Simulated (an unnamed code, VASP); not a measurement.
## One calculation of BaS, two programs

```
CELL_PARAMETERS angstrom
5.43515 0.00000 0.00000
-2.71757 4.70697 0.00000
0.00000 0.00000 6.44653
ATOMIC_POSITIONS crystal
Ba 0.33333 0.66667 0.93750
Ba 0.66667 0.33333 0.43750
S 0.33333 0.66667 0.43750
S 0.66667 0.33333 0.93750
```

Alike in both runs: task single point; functional r2SCAN; k mesh 6 × 6 × 4; no spin polarisation.

```csv
,VASP,unnamed code
version,VASP 6.6.1,unnamed code
potentials or method,"VASP PAW PBE potentials, release 64 (Ba_sv, S)","plane waves, PAW"
plane-wave cutoff (eV),520,500
occupations,"gaussian, width 0.01 eV",fixed
valence electrons in the cell,32,32
```

```csv
,VASP,unnamed code,unnamed code less VASP
gap on the k mesh at the Fermi level (eV),2.86,2.93,+0.077
pressure (GPa),-0.6,-1.0,-0.40
"traceless stress, the component that is largest in VASP (GPa)",-0.07,-0.14,-0.069
```

VASP's potentials were made for PBE, not for r2SCAN.

Spin-orbit coupling is off throughout.

Time and hardware:

- unnamed code: 5.5 s of wall time on 2 threads of an Arm Neoverse V1, started by `dft run input.yaml --threads 2 --pin off --max-ram 2764MiB --backend cpu --events-out ev --progress --plain --runs-dir out`.

Each time is that of a single run on a shared host, so it is rough. A run may also have computed things that aren't shown. The unnamed code was a development build. These times show the scale of the cost.
